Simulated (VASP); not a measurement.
# ZrB2 (P4_2/mnm) in VASP: further runs

Runs on ZrB2. Level: PBE. Tasks: single point, relaxation of cell and atoms.

Program: VASP 6.6.1. These are calculated values, not measurements. Logs are shortened: lines on timing, memory, paths and dates and some standing lists are left out, and cuts for length are marked.

**1. The cell of the first run**

It takes space group P4_2/mnm (No. 136, tetragonal). Conventional cell: a = 4.317 Å, b = 4.317 Å, c = 4.721 Å, α = 90.00°, β = 90.00°, γ = 90.00°. Within 3.0 Å of Zr (site symmetry mmm) lie 6 B at 2.29 to 2.48 Å. B (site symmetry m2m) has 1 B at 1.53 Å within 2.0 Å.

**2. Single point, PBE**

Contents of INCAR:

```
PREC = Accurate ; ENCUT = 500
EDIFF = 1E-6 ; ISMEAR = -1
SIGMA = 0.1 ; LREAL = False
LASPH = True ; NELM = 120
ALGO = Normal ; ISIF = 2
LWAVE = False ; LCHARG = False
GGA = PE ; NBANDS = 27
GGA_COMPAT = False
```

Contents of KPOINTS:

```
regular mesh
0
Gamma
  4 4 7
```

Contents of POSCAR:

```
ZrB2
1.0
    4.3172595129      0.0000000000      0.0000000000
    0.0000000000      4.3172595129      0.0000000000
    0.0000000000      0.0000000000      4.7206511206
Zr B
2 4
Direct
    0.0000000000      0.0000000000      0.0000000000
    0.5000000000      0.5000000000      0.5000000000
    0.3747829329      0.3747829329      0.0000000000
    0.1252170671      0.8747829329      0.5000000000
    0.6252170671      0.6252170671      0.0000000000
    0.8747829329      0.1252170671      0.5000000000
```

Potentials or basis: VASP PAW PBE potentials, release 64 (Zr_sv, B).

Started as:

```console
$ cat potpaw_PBE.64/Zr_sv/POTCAR potpaw_PBE.64/B/POTCAR > POTCAR
$ mpirun -np 1 vasp_std > vasp.out
```

OUTCAR:

```text
PREC = Accurate
   ENCUT = 500
   EDIFF = 1E-6
   ISMEAR = -1
   LREAL = False
   LASPH = True
   NELM = 120
   ISIF = 2
   GGA = PE

 ion  position               nearest neighbor table
   1  0.000  0.000  0.000-   3 2.29   5 2.29   4 2.48   6 2.48   4 2.48   6 2.48   2 3.86   2 3.86
                             2 3.86   2 3.86   2 3.86   2 3.86   2 3.86   2 3.86
   2  0.500  0.500  0.500-   4 2.29   6 2.29   5 2.48   3 2.48   3 2.48   5 2.48   1 3.86   1 3.86
                             1 3.86   1 3.86   1 3.86   1 3.86   1 3.86   1 3.86
   3  0.375  0.375  0.000-   5 1.53   1 2.29   2 2.48   2 2.48
   4  0.125  0.875  0.500-   6 1.53   2 2.29   1 2.48   1 2.48
   5  0.625  0.625  0.000-   3 1.53   1 2.29   2 2.48   2 2.48
   6  0.875  0.125  0.500-   4 1.53   2 2.29   1 2.48   1 2.48

  LATTYP: Found a simple tetragonal cell.
 ALAT       =     4.3172595129
 C/A-ratio  =     1.0934369608

  Lattice vectors:

 A1 = (   4.3172595129,   0.0000000000,   0.0000000000)
 A2 = (   0.0000000000,   4.3172595129,   0.0000000000)
 A3 = (   0.0000000000,   0.0000000000,   4.7206511206)

Analysis of symmetry for initial positions (statically):
=====================================================================
 Subroutine PRICEL returns:
 Original cell was already a primitive cell.

 Routine SETGRP: Setting up the symmetry group for a
 simple tetragonal supercell.

 Subroutine GETGRP returns: Found 16 space group operations
 (whereof  8 operations were pure point group operations)
 out of a pool of 16 trial point group operations.

The static configuration has the point symmetry D_2h.
 The point group associated with its full space group is D_4h.

Analysis of symmetry for dynamics (positions and initial velocities):
=====================================================================
 Subroutine PRICEL returns:
 Original cell was already a primitive cell.

 Routine SETGRP: Setting up the symmetry group for a
 simple tetragonal supercell.

 Subroutine GETGRP returns: Found 16 space group operations
 (whereof  8 operations were pure point group operations)
 out of a pool of 16 trial point group operations.

The dynamic configuration has the point symmetry D_2h.
 The point group associated with its full space group is D_4h.

 Subroutine INISYM returns: Found 16 space group operations
 (whereof  8 operations are pure point group operations),
 and found     1 'primitive' translations

[... 100 lines left out ...]
   NELM   =    120;   NELMIN=  2; NELMDL= -5     # of ELM steps
   EDIFF  = 0.1E-05   stopping-criterion for ELM
   LREAL  =      F    real-space projection
   EDIFFG = 0.1E-04   stopping-criterion for IOM
   NSW    =      0    number of steps for IOM
   IBRION =     -1    ionic relax: 0-MD 1-quasi-New 2-CG
   NFREE  =      0    steps in history (QN), initial steepest desc. (CG)
   ISIF   =      2    stress and relaxation
   ISYM   =      2    0-nonsym 1-usesym 2-fastsym
   POTIM  = 0.5000    time-step for ionic-motion
   TEBEG  =    0.0;   TEEND  =   0.0 temperature during run
   PSTRESS=    0.0 pullay stress
   NELECT =      36.0000    total number of electrons
   NUPDOWN=      -1.0000    fix difference up-down
   EMIN   =  10.00;   EMAX   =-10.00  energy-range for DOS
   EFERMI =   0.00;   METHOD = LEGACY
   ISMEAR =    -1;   SIGMA  =   0.10  broadening in eV -4-tet -1-fermi 0-gaus
   EFERMI_NEDOS =   21; number of points for ismear=-14 and -15
   IALGO  =     38    algorithm
   IMIX   =      4    mixing-type and parameters
     AMIX     =   0.40;   BMIX     =  1.00
     AMIX_MAG =   1.60;   BMIX_MAG =  1.00
  volume/ion in A,a.u.               =      14.66        98.96
  Fermi-wavevector in a.u.,A,eV,Ry     =   1.215354  2.296687 20.096978  1.477086
  Thomas-Fermi vector in A             =   2.350744
   LORBIT       =      0    0 simple, 1 ext, 2 COOP (PROOUT), +10 PAW based schemes
   GGA     = PE    functional components
   LHFCALC =     F    Hartree Fock is set to
   AEXX    =    0.0000 exact exchange contribution
   IVDW    =     0    specifies the selected vdW correction
   LEPSILON=     F    determine dielectric tensor
   LRPA    =     F    only Hartree local field effects (RPA)
 non-spin polarized calculation
  energy-cutoff  :      500.00
  volume of cell :       87.99
 maximum number of plane-waves:      2256
 NGX is ok and might be reduce to    32

 number of electron      36.0000001 magnetization

 Free energy of the ion-electron system (eV)
  ---------------------------------------------------
  ext. energy  EPLUGINS =         0.00000000
  ---------------------------------------------------
  free energy    TOTEN  =       -41.13482216 eV

  energy without entropy =      -41.03305736  energy(sigma->0) =      -41.08393976

 E-fermi :   5.9540     XC(G=0): -10.6013

 val. band max:        5.9291737395   @ k =   0.5000   0.2500   0.0000
 cond. band min:       5.9664257752   @ k =   0.5000   0.0000   0.2857
 fundamental gap:      0.0372520357
 Fermi energy:         5.9540439813

 k-point     1 :       0.0000    0.0000    0.0000
  band No.  band energies     occupation
      1     -42.8686      2.00000
      2     -42.8503      2.00000
      3     -21.0261      2.00000
      4     -21.0261      2.00000
      5     -20.9053      2.00000
      6     -20.8658      2.00000
[... 709 lines left out ...]
     26       9.5537      0.00000
     27      11.9890      0.00000

------------------------ aborting loop because EDIFF is reached ----------------------------------------

  FORCE on cell =-STRESS in cart. coord.  units (eV):
  Direction    XX          YY          ZZ          XY          YZ          ZX
  --------------------------------------------------------------------------------------
  -------------------------------------------------------------------------------------
  Total        0.0297966      0.0297966      0.0697541     -0.0000000      0.0000000      0.0000000
  in kB        0.5425744      0.5425744      1.2701709     -0.0000000      0.0000000      0.0000000
  external PRESSURE =       0.7851066 kB  Pullay stress =       0.0000000 kB

 VOLUME and BASIS-vectors are now :
 -----------------------------------------------------------------------------
  energy-cutoff  :      500.00
  volume of cell :       87.99
      direct lattice vectors                 reciprocal lattice vectors
     4.317259513  0.000000000  0.000000000     0.231628420  0.000000000  0.000000000
     0.000000000  4.317259513  0.000000000     0.000000000  0.231628420  0.000000000
     0.000000000  0.000000000  4.720651121     0.000000000  0.000000000  0.211835184

 POSITION                                       TOTAL-FORCE (eV/Angst)
 -----------------------------------------------------------------------------------
      0.00000      0.00000      0.00000         0.000000      0.000000     -0.000000
      2.15863      2.15863      2.36033         0.000000      0.000000     -0.000000
      1.61804      1.61804      0.00000        -0.014256     -0.014256     -0.000000
      0.54059      3.77666      2.36033         0.014256     -0.014256     -0.000000
      2.69922      2.69922      0.00000         0.014256      0.014256      0.000000
      3.77666      0.54059      2.36033        -0.014256      0.014256      0.000000
 -----------------------------------------------------------------------------------
    total drift:                                0.000000      0.000000     -0.000000

  FREE ENERGIE OF THE ION-ELECTRON SYSTEM (eV)
  ---------------------------------------------------
  free  energy   TOTEN  =       -41.1348221619 eV

  energy  without entropy=      -41.0330573577  energy(sigma->0) =      -41.08393976
```

OSZICAR:

```text
N       E                     dE             d eps       ncg     rms          rms(c)
DAV:   1     0.249302793807E+03    0.24930E+03   -0.17877E+04  1296   0.124E+03
DAV:   2    -0.296545874873E+02   -0.27896E+03   -0.26972E+03  1548   0.323E+02
DAV:   3    -0.489339038998E+02   -0.19279E+02   -0.18924E+02  2271   0.693E+01
DAV:   4    -0.496094409593E+02   -0.67554E+00   -0.67434E+00  1736   0.120E+01
DAV:   5    -0.496388810368E+02   -0.29440E-01   -0.29436E-01  2006   0.177E+00    0.229E+01
DAV:   6    -0.410877836542E+02    0.85511E+01   -0.28575E+01  1482   0.226E+01    0.798E+00
DAV:   7    -0.411505843620E+02   -0.62801E-01   -0.24918E+00  1951   0.623E+00    0.355E+00
DAV:   8    -0.411506384923E+02   -0.54130E-04   -0.41943E-01  1570   0.338E+00    0.176E+00
DAV:   9    -0.411353027313E+02    0.15336E-01   -0.10878E-01  1583   0.158E+00    0.251E-01
DAV:  10    -0.411347478532E+02    0.55488E-03   -0.66617E-03  1614   0.383E-01    0.104E-01
DAV:  11    -0.411348165858E+02   -0.68733E-04   -0.36195E-04  1649   0.124E-01    0.499E-02
DAV:  12    -0.411348251365E+02   -0.85507E-05   -0.34760E-05  1782   0.423E-02    0.130E-02
DAV:  13    -0.411348224973E+02    0.26393E-05   -0.15400E-05  1492   0.168E-02    0.265E-03
DAV:  14    -0.411348221619E+02    0.33538E-06   -0.62555E-07   846   0.527E-03
   1 F= -.41134822E+02 E0= -.41083940E+02  d E =-.101765E+00
```

Wall time 63 s (1 thread of Intel Xeon 8481C, shared host); peak memory 0.2 GiB.

What came out:

| Item | Value |
| --- | --- |
| Free energy | -41.1348 eV |
| Pressure | 0.1 GPa |
| Largest force | 0.020 eV/Å |
| Band gap on the k mesh | zero (bands 18 and 19 overlap by 1.93 eV) |

Forces in eV/Å, atoms in the order of the input:
```
Zr   0.000  0.000  0.000
Zr   0.000  0.000  0.000
B   -0.014 -0.014  0.000
B    0.014 -0.014  0.000
B    0.014  0.014  0.000
B   -0.014  0.014  0.000
```

Levels at points of the mesh, in eV from the Fermi level:
```
           k point  band 15  band 16  band 17  band 18  band 19  band 20  band 21  band 22
(0.00, 0.00, 0.00)    -2.09    -2.09    -0.83    -0.83     0.31     0.31     0.80     0.88
(0.50, 0.00, 0.00)    -2.00    -2.00     0.24     0.24     0.69     0.69     1.84     1.84
(0.50, 0.50, 0.00)    -1.84    -1.84    -0.71    -0.71    -0.49    -0.49     2.19     2.19
```

Caveat: the k points lie up to 0.36 Å⁻¹ apart, too coarse for converged energies and pressures of a metal.

**3. Relaxation of cell and atoms, PBE**

This run uses another cell than the first one, of 11.68 Å³/atom.

Contents of INCAR:

```
PREC     = Accurate       # precision mode
ENCUT    = 500            # plane-wave cutoff, eV
EDIFF    = 1E-7           # SCF threshold, eV
ISMEAR   = -1             # smearing method
SIGMA    = 0.1            # smearing width, eV
LREAL    = F              # projectors in reciprocal space
LASPH    = T              # aspherical terms in the spheres
NELM     = 120            # most SCF steps
ALGO     = Normal         # electronic algorithm
ISIF     = 3              # what is computed and relaxed
LWAVE    = F              # write WAVECAR
LCHARG   = F              # write CHGCAR
GGA      = PE             # functional
IBRION   = 2              # ionic algorithm
NSW      = 80             # ionic steps
EDIFFG   = -0.02          # ionic threshold
GGA_COMPAT= F            
NELMIN   = 4
```

KPOINTS is that of step 2.

Contents of POSCAR:

```
ZrB2
1.0
    4.7600000000      0.0000000000      0.0000000000
    0.0000000000      4.7600000000      0.0000000000
    0.0000000000      0.0000000000      3.0940000000
Zr B
2 4
Direct
    0.0000000000      0.0000000000      0.0000000000
    0.5000000000      0.5000000000      0.5000000000
    0.3050000000      0.3050000000      0.0000000000
    0.1950000000      0.8050000000      0.5000000000
    0.6950000000      0.6950000000      0.0000000000
    0.8050000000      0.1950000000      0.5000000000
```

Potentials or basis: VASP PAW PBE potentials, release 64 (Zr_sv, B).

Started as:

```console
$ cat potpaw_PBE.64/Zr_sv/POTCAR potpaw_PBE.64/B/POTCAR > POTCAR
$ mpirun -np 1 vasp_std > vasp.out
```

Wall time 12 min (1 thread of Intel Xeon 8481C, shared host); peak memory 0.2 GiB.

Results (log left out):

| Property | Result |
| --- | --- |
| Free energy | -40.9883 eV |
| Relaxed volume | 14.57 Å³/atom |
| Relaxed cell | a = 4.321 Å, b = 4.321 Å, c = 4.683 Å, α = 90.00°, β = 90.00°, γ = 90.00° |
| Space group after relaxing (to 0.1 Å) | P4_2/mnm (No. 136) |
| Pressure after relaxing | 0.2 GPa |
| Largest force after relaxing | 0.007 eV/Å |
| Band gap on the k mesh | zero (bands 18 and 19 overlap by 1.92 eV) |

Forces in eV/Å, atoms in the order of the input:
```
Zr   0.000  0.000  0.000
Zr   0.000  0.000  0.000
B   -0.005 -0.005  0.000
B    0.005 -0.005  0.000
B    0.005  0.005  0.000
B   -0.005  0.005  0.000
```

Final structure:
```
Zr B
1.0
     4.32050    0.00000    0.00000
     0.00000    4.32050    0.00000
     0.00000    0.00000    4.68317
Zr B
2 4
Cartesian
  0.0000 0.0000 0.0000
  2.1603 2.1603 2.3416
  1.6187 1.6187 0.0000
  0.5416 3.7789 2.3416
  2.7018 2.7018 0.0000
  3.7789 0.5416 2.3416
```

Levels at points of the mesh, in eV from the Fermi level:
| k point | band 16 | band 17 | band 18 | band 19 | band 20 | band 21 |
| --- | --- | --- | --- | --- | --- | --- |
| (0.00, 0.00, 0.00) | -2.13 | -0.88 | -0.88 | 0.29 | 0.29 | 0.85 |
| (0.50, 0.00, 0.00) | -1.98 | 0.20 | 0.20 | 0.70 | 0.70 | 1.82 |
| (0.50, 0.50, 0.00) | -1.87 | -0.69 | -0.69 | -0.44 | -0.44 | 2.18 |

Caveat: the volume moved by over 15 % at a fixed basis, so the end points are rough.

The gap in the log of VASP goes by the Fermi energy; the results here count the filled bands.